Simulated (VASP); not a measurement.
# Si2BiTe5 (P4/mmm) in VASP: a series of runs

Si2BiTe5 is run at these levels: PBE; tasks: relaxation of cell and atoms.

Everything below comes from runs of VASP 6.6.1. Logs are shortened: lines on timing, memory, paths and dates and some standing lists are left out, and cuts for length are marked.

## (1) The cell of the first run

Symmetry: P4/mmm, No. 123, tetragonal system. Conventional cell: a = 5.279 Å, b = 5.279 Å, c = 9.622 Å, α = 90.00°, β = 90.00°, γ = 90.00°. Si (site symmetry 4/mmm) has 2 Te at 1.84 Å within 2.4 Å. Within 3.5 Å of Si (site symmetry 4/mmm) lie 4 Te at 2.64 Å. Bi (site symmetry 4/mmm) has 6 Te at 2.97 to 3.73 Å within 3.9 Å. Within 3.5 Å of Te (site symmetry mmm) lie 4 Si at 2.64 Å and 4 Te at 3.22 Å. Te (site symmetry 4/mmm) has 4 Bi at 3.73 Å and 8 Te at 4.77 Å and 2 Si at 4.81 Å within 4.9 Å. Te (site symmetry 4mm) has 1 Si at 1.84 Å within 2.4 Å.

The cell was generated, and may not be a known phase.

## (2) Relaxation of cell and atoms, PBE

INCAR

```
SYSTEM = Si2BiTe5
PREC = Accurate
ENCUT = 500
EDIFF = 1E-7
ISMEAR = 0
SIGMA = 0.2
LREAL = .FALSE.
LASPH = .TRUE.
NELM = 120
ALGO = Normal
ISIF = 3
LWAVE = .FALSE.
LCHARG = .FALSE.
GGA = PE
IBRION = 2
NSW = 36
EDIFFG = -0.08
GGA_COMPAT = .FALSE.
NELMIN = 4
```

KPOINTS

```
Automatic mesh
0
G
  3 3 2
  0 0 0
```

POSCAR

```
Si2BiTe5
1.0
    5.2788429900      0.0000000000      0.0000000000
    0.0000000000      5.2788429900      0.0000000000
    0.0000000000      0.0000000000      9.6219293600
Si Bi Te
2 1 5
Direct
    0.0000000000      0.0000000000      0.5000000000
    0.5000000000      0.5000000000      0.5000000000
    0.0000000000      0.0000000000      0.0000000000
    0.0000000000      0.5000000000      0.5000000000
    0.5000000000      0.0000000000      0.5000000000
    0.5000000000      0.5000000000      0.0000000000
    0.0000000000      0.0000000000      0.3087458100
    0.0000000000      0.0000000000      0.6912541900
```

Potentials or basis: VASP PAW PBE potentials, release 64 (Si, Bi_d, Te).

The run is started by

```sh
cat potpaw_PBE.64/Si/POTCAR potpaw_PBE.64/Bi_d/POTCAR potpaw_PBE.64/Te/POTCAR > POTCAR
mpirun -np 1 vasp_std > vasp.out
```

OUTCAR:

```text
SYSTEM = Si2BiTe5
   PREC = Accurate
   ENCUT = 500
   EDIFF = 1E-7
   ISMEAR = 0
   LREAL = .FALSE.
   LASPH = .TRUE.
   NELM = 120
   ISIF = 3
   GGA = PE
   IBRION = 2
   NSW = 36
   EDIFFG = -0.08
   NELMIN = 4

 ion  position               nearest neighbor table
   1  0.000  0.000  0.500-   7 1.84   8 1.84   4 2.64   5 2.64   4 2.64   5 2.64
   2  0.500  0.500  0.500-   4 2.64   5 2.64   5 2.64   4 2.64
   3  0.000  0.000  0.000-   7 2.97   8 2.97   6 3.73   6 3.73   6 3.73   6 3.73
   4  0.000  0.500  0.500-   1 2.64   2 2.64   1 2.64   2 2.64   7 3.22   7 3.22   8 3.22   8 3.22

   5  0.500  0.000  0.500-   1 2.64   2 2.64   2 2.64   1 2.64   7 3.22   8 3.22   7 3.22   8 3.22

   6  0.500  0.500  0.000-   3 3.73   3 3.73   3 3.73   3 3.73
   7  0.000  0.000  0.309-   1 1.84   3 2.97   4 3.22   5 3.22   4 3.22   5 3.22   8 3.68
   8  0.000  0.000  0.691-   1 1.84   3 2.97   4 3.22   5 3.22   4 3.22   5 3.22   7 3.68

  LATTYP: Found a simple tetragonal cell.
 ALAT       =     5.2788429900
 C/A-ratio  =     1.8227345231

  Lattice vectors:

 A1 = (   5.2788429900,   0.0000000000,   0.0000000000)
 A2 = (   0.0000000000,   5.2788429900,   0.0000000000)
 A3 = (   0.0000000000,   0.0000000000,   9.6219293600)

Analysis of symmetry for initial positions (statically):
=====================================================================
 Subroutine PRICEL returns:
 Original cell was already a primitive cell.

 Routine SETGRP: Setting up the symmetry group for a
 simple tetragonal supercell.

 Subroutine GETGRP returns: Found 16 space group operations
 (whereof 16 operations were pure point group operations)
 out of a pool of 16 trial point group operations.

The static configuration has the point symmetry D_4h.

Analysis of symmetry for dynamics (positions and initial velocities):
=====================================================================
 Subroutine PRICEL returns:
 Original cell was already a primitive cell.

 Routine SETGRP: Setting up the symmetry group for a
 simple tetragonal supercell.

 Subroutine GETGRP returns: Found 16 space group operations
 (whereof 16 operations were pure point group operations)
 out of a pool of 16 trial point group operations.

The dynamic configuration has the point symmetry D_4h.

 Subroutine INISYM returns: Found 16 space group operations
 (whereof 16 operations are pure point group operations),
 and found     1 'primitive' translations

----------------------------------------------------------------------------------------

                                     Primitive cell

  volume of cell :     268.1264

  direct lattice vectors                    reciprocal lattice vectors
     5.278842990  0.000000000  0.000000000     0.189435451  0.000000000  0.000000000
     0.000000000  5.278842990  0.000000000     0.000000000  0.189435451  0.000000000
     0.000000000  0.000000000  9.621929360     0.000000000  0.000000000  0.103929260

  length of vectors
     5.278842990  5.278842990  9.621929360     0.189435451  0.189435451  0.103929260

  position of ions in fractional coordinates (direct lattice)
     0.000000000  0.000000000  0.500000000
     0.500000000  0.500000000  0.500000000
     0.000000000  0.000000000  0.000000000
     0.000000000  0.500000000  0.500000000
     0.500000000  0.000000000  0.500000000
     0.500000000  0.500000000  0.000000000
     0.000000000  0.000000000  0.308745810
     0.000000000  0.000000000  0.691254190

  ion indices of the primitive-cell ions
   primitive index   ion index
                 1           1
                 2           2
                 3           3
                 4           4
                 5           5
                 6           6
                 7           7
                 8           8

----------------------------------------------------------------------------------------

 KPOINTS: Automatic mesh

Automatic generation of k-mesh.
 Grid dimensions read from file:
 generate k-points for:    3    3    2

 Generating k-lattice:

  Cartesian coordinates                     Fractional coordinates (reciprocal lattice)
     0.063145150  0.000000000  0.000000000     0.333333333  0.000000000  0.000000000
     0.000000000  0.063145150  0.000000000     0.000000000  0.333333333  0.000000000
     0.000000000  0.000000000  0.051964630     0.000000000  0.000000000  0.500000000

  Length of vectors
     0.063145150  0.063145150  0.051964630

  Shift w.r.t. Gamma in fractional coordinates (k-lattice)
     0.000000000  0.000000000  0.000000000

 Subroutine IBZKPT returns following result:
 ===========================================

 Found      6 irreducible k-points:

 Following reciprocal coordinates:
            Coordinates               Weight
  0.000000  0.000000  0.000000      1.000000
  0.333333  0.000000  0.000000      4.000000
  0.333333  0.333333  0.000000      4.000000
  0.000000  0.000000  0.500000      1.000000
  0.333333  0.000000  0.500000      4.000000
  0.333333  0.333333  0.500000      4.000000
   k-points           NKPTS =      6   k-points in BZ     NKDIM =      6   number of bands    NBANDS=     31
   number of dos      NEDOS =    301   number of ions     NIONS =      8
   total plane-waves  NPLWV = 112000
   dimension x,y,z NGX =    40 NGY =   40 NGZ =   70
   dimension x,y,z NGXF=    80 NGYF=   80 NGZF=  140
   ions per type =               2   1   5
   NGX,Y,Z   is equivalent  to a cutoff of  12.60, 12.60, 12.09 a.u.
   NGXF,Y,Z  is equivalent  to a cutoff of  25.19, 25.19, 24.19 a.u.
 SYSTEM =  Si2BiTe5
   PREC   = accura    normal or accurate (medium, high low for compatibility)
   ISTART =      0    job   : 0-new  1-cont  2-samecut
   ICHARG =      2    charge: 1-file 2-atom 10-const
   ISPIN  =      1    spin polarized calculation?
   LNONCOLLINEAR =      F non collinear calculations
   LSORBIT =      F    spin-orbit coupling
   LASPH  =      T    aspherical Exc in radial PAW
   ENCUT  =  500.0 eV  36.75 Ry    6.06 a.u.   9.62  9.62 17.54*2*pi/ulx,y,z
   NELM   =    120;   NELMIN=  4; NELMDL= -5     # of ELM steps
   EDIFF  = 0.1E-06   stopping-criterion for ELM
   LREAL  =      F    real-space projection
   EDIFFG = -.8E-01   stopping-criterion for IOM
   NSW    =     36    number of steps for IOM
   IBRION =      2    ionic relax: 0-MD 1-quasi-New 2-CG
   NFREE  =      1    steps in history (QN), initial steepest desc. (CG)
   ISIF   =      3    stress and relaxation
   ISYM   =      2    0-nonsym 1-usesym 2-fastsym
   POTIM  = 0.5000    time-step for ionic-motion
   TEBEG  =    0.0;   TEEND  =   0.0 temperature during run
   PSTRESS=    0.0 pullay stress
   NELECT =      53.0000    total number of electrons
   NUPDOWN=      -1.0000    fix difference up-down
   EMIN   =  10.00;   EMAX   =-10.00  energy-range for DOS
   EFERMI =   0.00;   METHOD = LEGACY
   ISMEAR =     0;   SIGMA  =   0.20  broadening in eV -4-tet -1-fermi 0-gaus
   EFERMI_NEDOS =   21; number of points for ismear=-14 and -15
   IALGO  =     38    algorithm
   IMIX   =      4    mixing-type and parameters
     AMIX     =   0.40;   BMIX     =  1.00
     AMIX_MAG =   1.60;   BMIX_MAG =  1.00
  volume/ion in A,a.u.               =      33.52       226.18
  Fermi-wavevector in a.u.,A,eV,Ry     =   0.953645  1.802128 12.373675  0.909439
  Thomas-Fermi vector in A             =   2.082319
   LORBIT       =      0    0 simple, 1 ext, 2 COOP (PROOUT), +10 PAW based schemes
   GGA     = PE    functional components
   LHFCALC =     F    Hartree Fock is set to
   AEXX    =    0.0000 exact exchange contribution
   IVDW    =     0    specifies the selected vdW correction
   LEPSILON=     F    determine dielectric tensor
   LRPA    =     F    only Hartree local field effects (RPA)
 conjugate gradient relaxation of ions
 non-spin polarized calculation
 Gauss-broadening in eV      SIGMA  =   0.20
  energy-cutoff  :      500.00
  volume of cell :      268.13
 maximum number of plane-waves:      6868
 NGX is ok and might be reduce to    40

--------------------------------------- Ionic step        1  -------------------------------------------

 number of electron      52.9999994 magnetization

 Free energy of the ion-electron system (eV)
  ---------------------------------------------------
  ext. energy  EPLUGINS =         0.00000000
  ---------------------------------------------------
  free energy    TOTEN  =       -13.14674593 eV

  energy without entropy =      -13.01445529  energy(sigma->0) =      -13.08060061

------------------------ aborting loop because EDIFF is reached ----------------------------------------

  FORCE on cell =-STRESS in cart. coord.  units (eV):
  Direction    XX          YY          ZZ          XY          YZ          ZX
  --------------------------------------------------------------------------------------
  -------------------------------------------------------------------------------------
  Total       14.4083545     14.4083545     97.5188500      0.0000000      0.0000000      0.0000000
  in kB       86.0964637     86.0964637    582.7194308      0.0000000      0.0000000      0.0000000
  external PRESSURE =     251.6374527 kB  Pullay stress =       0.0000000 kB
[... 27 lines left out ...]
  energy  without entropy=      -13.0144552864  energy(sigma->0) =      -13.08060061

--------------------------------------- Ionic step        2  -------------------------------------------

 number of electron      53.0000022 magnetization

 E-fermi :  -0.0311     XC(G=0):  -6.0079

 val. band max:       -0.0453351905   @ k =   0.3333   0.0000   0.5000
 cond. band min:      -0.0288418628   @ k =   0.0000   0.0000   0.5000
 fundamental gap:      0.0164933277
 Fermi energy:        -0.0310655811

 k-point     1 :       0.0000    0.0000    0.0000
  band No.  band energies     occupation
      1     -23.1915      2.00000
      2     -23.1845      2.00000
      3     -23.1787      2.00000
      4     -23.1031      2.00000
      5     -23.1031      2.00000
      6     -12.0071      2.00000
[... 270 lines left out ...]
  FREE ENERGIE OF THE ION-ELECTRON SYSTEM (eV)
  ---------------------------------------------------
  free  energy   TOTEN  =       -23.5023992129 eV

  energy  without entropy=      -23.1338101457  energy(sigma->0) =      -23.31810468

[... ionic steps 4 to 11 ...]

--------------------------------------- Ionic step       12  -------------------------------------------

 number of electron      53.0000013 magnetization

------------------------ aborting loop because EDIFF is reached ----------------------------------------

  FORCE on cell =-STRESS in cart. coord.  units (eV):
  Direction    XX          YY          ZZ          XY          YZ          ZX
  --------------------------------------------------------------------------------------
  -------------------------------------------------------------------------------------
  Total       -0.2610143     -0.2610143     -0.8555648      0.0000000      0.0000000     -0.0000000
  in kB       -1.2932354     -1.2932354     -4.2390267      0.0000000      0.0000000     -0.0000000
  external PRESSURE =      -2.2751658 kB  Pullay stress =       0.0000000 kB
[... 69 lines left out ...]
  energy  without entropy=      -25.9108818560  energy(sigma->0) =      -25.98168228

--------------------------------------- Ionic step       14  -------------------------------------------

 number of electron      53.0000008 magnetization

 Free energy of the ion-electron system (eV)
  ---------------------------------------------------
  ext. energy  EPLUGINS =         0.00000000
  ---------------------------------------------------
  free energy    TOTEN  =       -26.05485566 eV

  energy without entropy =      -25.91209300  energy(sigma->0) =      -25.98347433

 E-fermi :   3.0482     XC(G=0):  -7.8396

 val. band max:        3.0085295369   @ k =   0.3333   0.0000   0.5000
 cond. band min:       3.1051162215   @ k =   0.3333   0.3333   0.5000
 fundamental gap:      0.0965866846
 Fermi energy:         3.0482227450

 k-point     1 :       0.0000    0.0000    0.0000
  band No.  band energies     occupation
      1     -20.2764      2.00000
      2     -20.2371      2.00000
      3     -20.2274      2.00000
      4     -20.2251      2.00000
      5     -20.2251      2.00000
      6     -10.6393      2.00000
[... 228 lines left out ...]
  FREE ENERGIE OF THE ION-ELECTRON SYSTEM (eV)
  ---------------------------------------------------
  free  energy   TOTEN  =       -26.0548556560 eV

  energy  without entropy=      -25.9120930000  energy(sigma->0) =      -25.98347433

 reached required accuracy - stopping structural energy minimisation
```

Wall time 13 min (1 thread of Intel Xeon 8259CL, shared host); peak memory 0.37 GiB.

Results:

| Property | Result |
| --- | --- |
| Free energy | -26.0549 eV |
| Relaxed volume | 39.97 Å³/atom |
| Relaxed cell | a = 5.355 Å, b = 5.355 Å, c = 11.152 Å, α = 90.00°, β = 90.00°, γ = 90.00° |
| Space group after relaxing (to 0.1 Å) | P4/mmm (No. 123) |
| Energy gained by relaxing | 1613.5 meV/atom |
| Ionic steps | 14 |
| Pressure after relaxing | 0.1 GPa |
| Largest force after relaxing | 0.010 eV/Å |
| Band gap on the k mesh | zero (an odd number of electrons rules out a gap without spin polarisation) |

Forces on the atoms (eV/Å):
```
Si   0.000  0.000  0.000
Si   0.000  0.000  0.000
Bi   0.000  0.000  0.000
Te   0.000  0.000  0.000
Te   0.000  0.000  0.000
Te   0.000  0.000  0.000
Te   0.000  0.000  0.010
Te   0.000  0.000 -0.010
```

Step by step:
```
step  energy change (eV)  largest force (eV/Å)  pressure (GPa)  volume (Å³)
   1              0.0000               25.6732           25.16       268.13
   2            -10.3150                0.0279           -1.68       503.01
   3            -10.3557                0.0268           -1.68       497.49
   4            -10.3953                0.0241           -1.68       492.13
   5            -11.7765                1.1271           -1.30       372.97
   6            -12.6677                1.5060            0.81       318.81
   7            -12.6405                1.1087            2.02       307.24
   8            -12.6744                1.4593            1.05       316.18
   9            -12.6765                1.4317            1.14       315.19
  10            -12.8582                0.5474           -0.40       326.53
  11            -12.8596                0.4866           -0.52       327.61
  12            -12.8909                0.3285           -0.23       323.37
  13            -12.9057                0.0911            0.20       318.09
  14            -12.9081                0.0104            0.05       319.80
```

Final structure:
```
CELL_PARAMETERS angstrom
5.35510 0.00000 0.00000
0.00000 5.35510 0.00000
0.00000 0.00000 11.15172
ATOMIC_POSITIONS crystal
Si 0.00000 0.00000 0.50000
Si 0.50000 0.50000 0.50000
Bi 0.00000 0.00000 0.00000
Te 0.00000 0.50000 0.50000
Te 0.50000 0.00000 0.50000
Te 0.50000 0.50000 0.00000
Te 0.00000 0.00000 0.26017
Te 0.00000 0.00000 0.73983
```

Levels at points of the mesh, in eV from the Fermi level:
| k point | band 25 | band 26 | band 27 | band 28 | band 29 | band 30 |
| --- | --- | --- | --- | --- | --- | --- |
| (0.00, 0.00, 0.00) | -0.34 | -0.12 | -0.12 | 0.41 | 1.02 | 1.81 |
| (0.00, 0.00, 0.50) | -0.63 | -0.43 | -0.43 | -0.34 | 1.67 | 1.67 |

Caveat: the k points lie up to 0.39 Å⁻¹ apart in the final cell, too coarse for converged energies and pressures of a metal; the volume moved by over 15 % at a fixed basis, so the end points are rough; spin-orbit coupling is left out, which moves the levels of the heavy elements; an odd number of electrons without spin polarisation forces a metal; a magnetic or distorted state may lie lower.

## (3) Relaxation of cell and atoms, PBE

This run uses another cell than the first one, of 34.26 Å³/atom.

INCAR

```
SYSTEM = Si2BiTe5
ALGO     = Normal         ! electronic algorithm
EDIFF    = 1E-7           ! SCF threshold, eV
EDIFFG   = -0.08          ! ionic threshold
ENCUT    = 500            ! plane-wave cutoff, eV
GGA      = PE             ! functional
GGA_COMPAT= .FALSE.      
IBRION   = 2              ! ionic algorithm
ISIF     = 3              ! what is computed and relaxed
ISMEAR   = 0              ! smearing method
LASPH    = .TRUE.         ! aspherical terms in the spheres
LCHARG   = .FALSE.        ! write CHGCAR
LREAL    = .FALSE.        ! projectors in reciprocal space
LWAVE    = .FALSE.        ! write WAVECAR
NELM     = 120            ! most SCF steps
NELMIN   = 4            
NSW      = 36             ! ionic steps
PREC     = Accurate       ! precision mode
SIGMA    = 0.2            ! smearing width, eV
```

KPOINTS

```
k-points
0
G
  3 3 2
  0 0 0
```

POSCAR

```
Si2BiTe5
1.0
    5.5003085400      0.0000000000      0.0000000000
    0.0000000000      5.5003085400      0.0000000000
    0.0000000000      0.0000000000      9.0582144200
Si Bi Te
2 1 5
Direct
    0.0000000000      0.5000000000      0.0000000000
    0.5000000000      0.0000000000      0.0000000000
    0.5000000000      0.5000000000      0.0000000000
    0.0000000000      0.0000000000      0.0000000000
    0.2424054100      0.2424054100      0.5000000000
    0.7575945900      0.7575945900      0.5000000000
    0.7575945900      0.2424054100      0.5000000000
    0.2424054100      0.7575945900      0.5000000000
```

Potentials or basis: VASP PAW PBE potentials, release 64 (Si, Bi_d, Te).

The run is started by

```sh
cat potpaw_PBE.64/Si/POTCAR potpaw_PBE.64/Bi_d/POTCAR potpaw_PBE.64/Te/POTCAR > POTCAR
mpirun -np 1 vasp_std > vasp.out
```

It took 5.6 min on 1 thread of Intel Xeon 8259CL, shared host; peak memory 0.37 GiB.

The run converged. Its results:

```yaml
Free_energy: -26.1114 eV
Relaxed_volume: 38.22 Å³/atom
Relaxed_cell: a = 5.824 Å, b = 5.824 Å, c = 9.015 Å, α = 90.00°, β = 90.00°, γ = 90.00°
Space_group_after_relaxing_to_0.1_Å: P4/mmm (No. 123)
Energy_gained_by_relaxing: 161.1 meV/atom
Ionic_steps: 7
Pressure_after_relaxing: 0.1 GPa
Largest_force_after_relaxing: 0.022 eV/Å
Band_gap_on_the_k_mesh: zero (an odd number of electrons rules out a gap without spin polarisation)
```

Forces on the atoms (eV/Å):
```
Si   0.000  0.000  0.000
Si   0.000  0.000  0.000
Bi   0.000  0.000  0.000
Te   0.000  0.000  0.000
Te   0.015  0.015  0.000
Te  -0.015 -0.015  0.000
Te  -0.015  0.015  0.000
Te   0.015 -0.015  0.000
```

Stress tensor (GPa, compression positive):
```
 0.30  0.00  0.00
 0.00  0.30  0.00
 0.00  0.00 -0.16
```

Step by step:
```csv
step,energy change (eV),largest force (eV/Å),pressure (GPa),volume (Å³)
1,0.0000,1.4992,8.34,274.04
2,-0.3608,0.0079,-4.27,349.34
3,-1.2806,0.1597,-0.27,309.94
4,-1.2812,0.1706,-0.15,309.20
5,-1.2810,0.1816,-0.04,308.48
6,-1.2857,0.1209,0.03,307.42
7,-1.2887,0.0217,0.15,305.76
```

Final structure:
```
CELL_PARAMETERS angstrom
5.82366 0.00000 0.00000
0.00000 5.82366 0.00000
0.00000 0.00000 9.01535
ATOMIC_POSITIONS crystal
Si 0.00000 0.50000 0.00000
Si 0.50000 0.00000 0.00000
Bi 0.50000 0.50000 0.00000
Te 0.00000 0.00000 0.00000
Te 0.24959 0.24959 0.50000
Te 0.75041 0.75041 0.50000
Te 0.75041 0.24959 0.50000
Te 0.24959 0.75041 0.50000
```

Levels at points of the mesh, in eV from the Fermi level:
```
           k point  band 23  band 24  band 25  band 26  band 27  band 28  band 29  band 30
(0.00, 0.00, 0.00)    -2.05    -1.44    -1.44    -0.25     0.48     1.01     2.68     2.79
(0.00, 0.00, 0.50)    -2.06    -1.38    -1.38    -0.21     0.57     0.99     2.47     3.08
```

Caveat: the k points lie up to 0.36 Å⁻¹ apart in the final cell, too coarse for converged energies and pressures of a metal; spin-orbit coupling is left out, which moves the levels of the heavy elements; this functional lacks dispersion, which binds layers or chains, so the pressure and a relaxed spacing across them are unreliable; an odd number of electrons without spin polarisation forces a metal; a magnetic or distorted state may lie lower.

The gap in the log of VASP goes by the Fermi energy; the results here count the filled bands.